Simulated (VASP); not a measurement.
## CoHOF: single point with PBE+U

Crystal: CoHOF.

```
Co O H F
1.0
     9.92626    0.00000    0.00000
     0.00000    3.02068    0.00000
     0.00000    0.00000    4.57735
Co O H F
4 4 4 4
Direct
  0.13816 0.75000 0.53130
  0.36184 0.25000 0.03130
  0.63816 0.75000 0.96870
  0.86184 0.25000 0.46870
  0.44900 0.75000 0.78700
  0.05100 0.25000 0.28700
  0.94900 0.75000 0.71300
  0.55100 0.25000 0.21300
  0.93940 0.75000 0.90290
  0.56060 0.25000 0.40290
  0.43940 0.75000 0.59710
  0.06060 0.25000 0.09710
  0.20400 0.25000 0.77400
  0.29600 0.75000 0.27400
  0.70400 0.25000 0.72600
  0.79600 0.75000 0.22600
```

```yaml
Program: VASP 6.6.1
Task: single point
Functional: PBE
Potentials_or_basis: VASP PAW PBE potentials, release 64 (Co, O, H, F)
Cutoff: 520 eV
k_mesh: 2 × 6 × 4, shifted
Occupations: gaussian, width 0.0166 eV
Spin: collinear spin, antiferromagnetic start
Starting_moments: "[3.0, -3.0, 3.0, -3.0, 0.0, 0.0, 0.0, 0.0, 0.0, 0.0, 0.0, 0.0, 0.0, 0.0, 0.0, 0.0] μB"
Hubbard_terms: Co d U = 5.95 eV, J = 0.8 eV
```

```json
{
  "Pressure": "24.4 GPa",
  "Largest force": "6.873 eV/Å",
  "Band gap on the k mesh": "4.41 eV",
  "Net moment": "0.00 μB per cell",
  "Site moments": "Co +2.82, -2.82 (each value once); O -0.03, +0.03 (each value once); H -0.00, +0.00 (each value once); F +0.02, -0.02 (each value once) μB",
  "Valence electrons inside the program's atomic spheres": "Co 7.89; O 5.25; H 0.97; F 6.14"
}
```

Forces on the atoms (eV/Å):
```
Co  -1.275  0.000 -0.713
Co   1.275  0.000 -0.713
Co  -1.275  0.000  0.713
Co   1.275  0.000  0.713
O    0.720  0.000  6.422
O   -0.720  0.000  6.422
O    0.720  0.000 -6.422
O   -0.720  0.000 -6.422
H   -1.015  0.000  6.798
H    1.015  0.000  6.798
H   -1.015  0.000 -6.798
H    1.015  0.000 -6.798
F   -0.245  0.000  0.330
F    0.245  0.000  0.330
F   -0.245  0.000 -0.330
F    0.245  0.000 -0.330
```

Stress tensor (GPa, compression positive):
```
14.16  0.00  0.00
 0.00 17.34  0.00
 0.00  0.00 41.63
```

Levels at points of the mesh, in eV from the valence-band top:
Spin up:
```
           k point  band 43  band 44  band 45  band 46  band 47  band 48  band 49  band 50
(0.25, 0.08, 0.00)    -0.78    -0.78    -0.14     0.00     4.41     4.48     4.62     5.39
```
Spin down:
```tsv
k point	band 43	band 44	band 45	band 46	band 47	band 48	band 49	band 50
(0.25, 0.08, 0.00)	-0.78	-0.78	-0.14	0.00	4.41	4.48	4.62	5.39
```

Eigenvalues of the final occupation matrices:
| site | spin | trace | eigenvalues |
| --- | --- | --- | --- |
| site 1 d | 1 | 5.00 | 0.97 0.97 0.98 1.04 1.04 |
| site 1 d | 2 | 2.20 | 0.02 0.11 0.11 0.98 0.98 |
| site 2 d | 1 | 2.20 | 0.02 0.11 0.11 0.98 0.98 |
| site 2 d | 2 | 5.00 | 0.97 0.97 0.98 1.04 1.04 |
| site 3 d | 1 | 5.00 | 0.97 0.97 0.98 1.04 1.04 |
| site 3 d | 2 | 2.20 | 0.02 0.11 0.11 0.98 0.98 |
| site 4 d | 1 | 2.20 | 0.02 0.11 0.11 0.98 0.98 |
| site 4 d | 2 | 5.00 | 0.97 0.97 0.98 1.04 1.04 |

Wall time 23 min on 1 thread of Intel Xeon 8481C, on a shared host, peak memory 0.37 GiB.

Caveat: the stress differs along the axes, from 14 to 42 GPa; a shifted mesh leaves out Γ, where band edges can lie; forces of over 1 eV/Å act on the atoms, so gaps and moduli don't describe the material at rest. A k mesh can miss the band edges.
